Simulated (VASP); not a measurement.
# BiBrN (a cell with a defect) in VASP: single point with r2SCAN

Aim: the single point of BiBrN (a cell with a defect) with r2SCAN.

All numbers are computed with VASP 6.6.1; they aren't measurements. Logs are shortened: lines on timing, memory, paths and dates and some standing lists are left out, and cuts for length are marked.

## Step 1: The cell of the first run

The cell holds a defect, 6 atoms: a = 3.867 Å, b = 3.758 Å, c = 8.071 Å, α = 88.62°, β = 88.99°, γ = 89.55°.

## Step 2: Single point, r2SCAN, collinear spin, ferromagnetic start

POSCAR reads:

```
BiBrN
1.0
    3.8668970000      0.0147960000      0.0340360000
    0.0147960000      3.7579100000      0.0461690000
    0.0704160000      0.0955170000      8.0700090000
Bi N Br
2 2 2
Direct
    0.0157800000      0.5030410000      0.1550480000
    0.0058840000      0.9991580000      0.9984560000
    0.5017140000      0.0107180000      0.8566380000
    0.5083020000      0.5083440000      0.9943750000
    0.0082310000      0.5028720000      0.6543980000
    0.4911840000      0.9984970000      0.3422430000
```

INCAR.step1 reads:

```
SYSTEM = BiBrN
PREC = Accurate
ENCUT = 520
ISMEAR = -5
SIGMA = 0.0179
LREAL = .False.
LASPH = .True.
NELM = 150
ISPIN = 2
MAGMOM = 0 0 -0.09 -0.09 -0.02 -0.01
NBANDS = 40
NELECT = 55.0
GGA = PE
ALGO = Normal
EDIFF = 1E-4
LWAVE = .True.
LCHARG = .False.
```

INCAR.step2 reads:

```
SYSTEM = BiBrN
PREC = Accurate
ENCUT = 520
EDIFF = 1E-6
ISMEAR = 0
SIGMA = 0.0179
LREAL = .False.
LASPH = .True.
NELM = 150
ALGO = Normal
ISIF = 2
LWAVE = .False.
LCHARG = .False.
ISPIN = 2
MAGMOM = 0 0 -0.09 -0.09 -0.02 -0.01
LORBIT = 11
METAGGA = R2SCAN
LMIXTAU = .True.
NBANDS = 40
NELECT = 55.0
ISTART = 1
```

KPOINTS reads:

```
Automatic mesh
0
Gamma
  5 5 3
  0 0.5 0
```

Potentials or basis: VASP PAW PBE potentials, release 64 (Bi_d, N, Br).

The run is started by

```bash
> cat potpaw_PBE.64/Bi_d/POTCAR potpaw_PBE.64/N/POTCAR potpaw_PBE.64/Br/POTCAR > POTCAR
> cp INCAR.step1 INCAR
> mpirun -np 1 vasp_std > vasp.out
> cp INCAR.step2 INCAR
> mpirun -np 1 vasp_std > vasp.out
```

OUTCAR:

```text
SYSTEM = BiBrN
   PREC = Accurate
   ENCUT = 520
   EDIFF = 1E-6
   ISMEAR = 0
   LREAL = .False.
   LASPH = .True.
   NELM = 150
   ISIF = 2
   ISPIN = 2
   LORBIT = 11
   METAGGA = R2SCAN
   NELECT = 55.0
   ISTART = 1

 ion  position               nearest neighbor table
   1  0.016  0.503  0.155-   2 2.23   4 2.29   2 2.30   4 2.37   6 3.03   6 3.07   6 3.13   6 3.14

   2  0.006  0.999  0.998-   3 2.22   1 2.23   3 2.28   1 2.30   4 2.67   4 2.68   4 2.70   4 2.74
                             5 3.32
   3  0.502  0.011  0.857-   2 2.22   2 2.28
   4  0.508  0.508  0.994-   1 2.29   1 2.37   2 2.67   2 2.68   2 2.70   2 2.74
   5  0.008  0.503  0.654-   2 3.32
   6  0.491  0.998  0.342-   1 3.03   1 3.07   1 3.13   1 3.14

  LATTYP: Found a triclinic cell.
 ALAT       =     8.0708814370
 B/A-ratio  =     0.4656520798
 C/A-ratio  =     0.4791391280
 COS(alpha) =     0.0078707396
 COS(beta)  =     0.0175701101
 COS(gamma) =     0.0241515991

  Lattice vectors:

 A1 = (  -0.0704160000,  -0.0955170000,  -8.0700090000)
 A2 = (  -0.0147960000,  -3.7579100000,  -0.0461690000)
 A3 = (  -3.8668970000,  -0.0147960000,  -0.0340360000)

Analysis of symmetry for initial positions (statically):
=====================================================================
 Subroutine PRICEL returns:
 Original cell was already a primitive cell.

 Routine SETGRP: Setting up the symmetry group for a
 triclinic supercell.

 Subroutine GETGRP returns: Found  1 space group operations
 (whereof  1 operations were pure point group operations)
 out of a pool of  2 trial point group operations.

The static configuration has the point symmetry C_1 .

Analysis of symmetry for dynamics (positions and initial velocities):
=====================================================================
 Subroutine PRICEL returns:
 Original cell was already a primitive cell.

 Routine SETGRP: Setting up the symmetry group for a
 triclinic supercell.

 Subroutine GETGRP returns: Found  1 space group operations
 (whereof  1 operations were pure point group operations)
 out of a pool of  2 trial point group operations.

The dynamic configuration has the point symmetry C_1 .

Analysis of structural, dynamic, and magnetic symmetry:
=====================================================================
 Subroutine PRICEL returns:
 Original cell was already a primitive cell.

 Routine SETGRP: Setting up the symmetry group for a
 triclinic supercell.

 Subroutine GETGRP returns: Found  1 space group operations
 (whereof  1 operations were pure point group operations)
 out of a pool of  2 trial point group operations.

[... 146 lines left out ...]

 number of electron      55.0000000 magnetization      -0.2251795

 Free energy of the ion-electron system (eV)
  ---------------------------------------------------
  ext. energy  EPLUGINS =         0.00000000
  ---------------------------------------------------
  free energy    TOTEN  =      -141.29337363 eV

  energy without entropy =     -141.29321435  energy(sigma->0) =     -141.29329399

 E-fermi :   6.0571     XC(G=0): -11.0483

 val. band max:        6.0135745679   @ k =   0.2000   0.3000  -0.0000
 cond. band min:       6.0579299141   @ k =   0.2000   0.5000  -0.0000
 fundamental gap:      0.0443553462
 Fermi energy:         6.0570557906

 spin component 1

 k-point     1 :      -0.0000    0.1000    0.0000
  band No.  band energies     occupation
      1     -21.4057      1.00000
      2     -20.6589      1.00000
      3     -20.2794      1.00000
      4     -20.1417      1.00000
      5     -19.5641      1.00000
      6     -18.9048      1.00000
[... 997 lines left out ...]
     38      16.2563      0.00000
     39      16.5315      0.00000

 [... further k-points ...]

 spin component 2

 k-point     1 :      -0.0000    0.1000    0.0000
  band No.  band energies     occupation
      1     -21.4112      1.00000
      2     -20.6710      1.00000
      3     -20.2859      1.00000
      4     -20.1372      1.00000
      5     -19.5612      1.00000
      6     -18.9034      1.00000
[... 997 lines left out ...]
     38      16.2517      0.00000
     39      16.5246      0.00000

 [... further k-points ...]

 [bands above 39 left out]

------------------------ aborting loop because EDIFF is reached ----------------------------------------

  FORCE on cell =-STRESS in cart. coord.  units (eV):
  Direction    XX          YY          ZZ          XY          YZ          ZX
  --------------------------------------------------------------------------------------
  -------------------------------------------------------------------------------------
  Total       21.6417908     70.2614903     35.3256877     -0.1665913     -3.5536637      0.1757832
  in kB      295.7491369    960.1689286    482.7484811     -2.2765778    -48.5631247      2.4021912
  external PRESSURE =     579.5555155 kB  Pullay stress =       0.0000000 kB

 VOLUME and BASIS-vectors are now :
 -----------------------------------------------------------------------------
  energy-cutoff  :      520.00
  volume of cell :      117.24
      direct lattice vectors                 reciprocal lattice vectors
     3.866897000  0.014796000  0.034036000     0.258628836 -0.000990717 -0.002244976
     0.014796000  3.757910000  0.046169000    -0.000990717  0.266147858 -0.003141494
     0.070416000  0.095517000  8.070009000    -0.001085123 -0.001518469  0.123943040

 POSITION                                       TOTAL-FORCE (eV/Angst)
 -----------------------------------------------------------------------------------
      0.07938      1.90543      1.27500         0.238058     -3.308464     17.063348
      0.10784      3.85020      8.10388        -0.996644      3.414943    -18.336918
      2.00056      0.12952      6.93065         0.463732     -0.293833      1.500799
      2.04309      2.01281      8.06539         0.039131      0.227243     -1.371526
      0.08535      1.95238      5.30449        -0.001709      0.011481      0.089712
      1.93823      3.79222      2.82472         0.257432     -0.051371      1.054585
 -----------------------------------------------------------------------------------
    total drift:                               -0.000172     -0.001581      0.001653

  FREE ENERGIE OF THE ION-ELECTRON SYSTEM (eV)
  ---------------------------------------------------
  free  energy   TOTEN  =      -141.2933736280 eV

  energy  without entropy=     -141.2932143513  energy(sigma->0) =     -141.29329399

 total charge

# of ion       s       p       d       tot
------------------------------------------
    1        1.578   1.817  10.134  13.529
    2        1.531   1.756  10.149  13.436
    3        1.383   2.090   0.000   3.473
    4        1.358   2.232   0.000   3.590
    5        1.615   3.324   0.008   4.946
    6        1.626   3.356   0.025   5.007
--------------------------------------------------
tot          9.091  14.575  20.316  43.982

 magnetization (x)

# of ion       s       p       d       tot
------------------------------------------
    1       -0.000  -0.004  -0.002  -0.006
    2       -0.000   0.001  -0.001  -0.000
    3       -0.002  -0.073   0.000  -0.075
    4       -0.002  -0.069   0.000  -0.071
    5       -0.000  -0.013  -0.000  -0.013
    6       -0.000  -0.007   0.000  -0.007
--------------------------------------------------
tot         -0.004  -0.166  -0.003  -0.173
```

OUTCAR.step1:

```text
SYSTEM = BiBrN
   PREC = Accurate
   ENCUT = 520
   ISMEAR = -5
   LREAL = .False.
   LASPH = .True.
[... 2286 lines left out ...]
      2.04309      2.01281      8.06539         0.080574      0.195208     -1.344492
      0.08535      1.95238      5.30449        -0.000424      0.000535      0.098992
      1.93823      3.79222      2.82472         0.250391     -0.052458      1.065549
 -----------------------------------------------------------------------------------
    total drift:                                0.000954     -0.000805     -0.007910

  FREE ENERGIE OF THE ION-ELECTRON SYSTEM (eV)
  ---------------------------------------------------
  free  energy   TOTEN  =        -6.9758482748 eV

  energy  without entropy=       -6.9758482748  energy(sigma->0) =       -6.97584827
```

OSZICAR.step1:

```text
N       E                     dE             d eps       ncg     rms          rms(c)
DAV:   1     0.653801844074E+03    0.65380E+03   -0.26205E+04  6088   0.153E+03
DAV:   2     0.781300490850E+02   -0.57567E+03   -0.54946E+03  6240   0.452E+02
DAV:   3    -0.614558248049E+01   -0.84276E+02   -0.81918E+02  7304   0.171E+02
DAV:   4    -0.102052844547E+02   -0.40597E+01   -0.40215E+01  7384   0.399E+01
DAV:   5    -0.103432160023E+02   -0.13793E+00   -0.13794E+00  8736   0.750E+00    0.118E+01
DAV:   6    -0.905962427940E+01    0.12836E+01   -0.47171E+01  9200   0.323E+01    0.944E+00
DAV:   7    -0.711867951713E+01    0.19409E+01   -0.76269E+00  8128   0.177E+01    0.456E+00
DAV:   8    -0.703108705428E+01    0.87592E-01   -0.15277E+00  7912   0.588E+00    0.276E+00
DAV:   9    -0.699803970752E+01    0.33047E-01   -0.41339E-01  8712   0.373E+00    0.125E+00
DAV:  10    -0.697664222607E+01    0.21397E-01   -0.19339E-01  8608   0.250E+00    0.488E-01
DAV:  11    -0.697557596055E+01    0.10663E-02   -0.33340E-02  8352   0.979E-01    0.216E-01
DAV:  12    -0.697570989636E+01   -0.13394E-03   -0.40148E-03  7824   0.484E-01    0.103E-01
DAV:  13    -0.697583797792E+01   -0.12808E-03   -0.86711E-04  7192   0.162E-01    0.376E-02
DAV:  14    -0.697584827478E+01   -0.10297E-04   -0.53066E-05  4408   0.743E-02
   1 F= -.69758483E+01 E0= -.69758483E+01  d E =0.000000E+00  mag=    -0.0047
```

It took 32 min on 1 thread of Intel Xeon Platinum 8259CL at 2.50GHz (Skylake/Cascade Lake), shared host; peak memory 0.45 GiB.

What came out:

| Item | Value |
| --- | --- |
| Free energy | -141.2934 eV |
| Largest force | 18.679 eV/Å |
| Net moment | -0.23 μB per cell |
| Site moments | Bi -0.01, -0.00; N -0.07; Br -0.01 μB |
| Valence electrons inside the program's atomic spheres | Bi 13.53, 13.44; N 3.47, 3.59; Br 4.95, 5.01 |

Forces on the atoms (eV/Å):
```
Bi    0.238  -3.308  17.063
Bi   -0.997   3.415 -18.337
N     0.464  -0.294   1.501
N     0.039   0.227  -1.372
Br   -0.002   0.011   0.090
Br    0.257  -0.051   1.055
```

Levels at points of the mesh, in eV from the Fermi level:
Spin up:
| k point | band 23 | band 24 | band 25 | band 26 | band 27 | band 28 | band 29 | band 30 | band 31 | band 32 |
| --- | --- | --- | --- | --- | --- | --- | --- | --- | --- | --- |
| (0.00, 0.50, 0.00) | -2.97 | -1.84 | -1.31 | -1.12 | -0.67 | -0.50 | 0.92 | 1.21 | 2.89 | 3.42 |
Spin down:
```
           k point  band 24  band 25  band 26  band 27  band 28  band 29  band 30  band 31  band 32  band 33
(0.00, 0.50, 0.00)    -1.90    -1.36    -1.16    -0.73    -0.51     0.62     1.04     2.86     3.41     5.57
```

Caveat: the cell carries a net charge on a neutralising background, which shifts energy and pressure; the cell is charged against a uniform background, so pressure and absolute levels hang on convention; the PAW data sets were made with another functional, which shifts forces and pressure a little; spin-orbit coupling is left out, which moves the levels of the heavy elements; tetrahedron occupations give inexact forces and stress in metals.
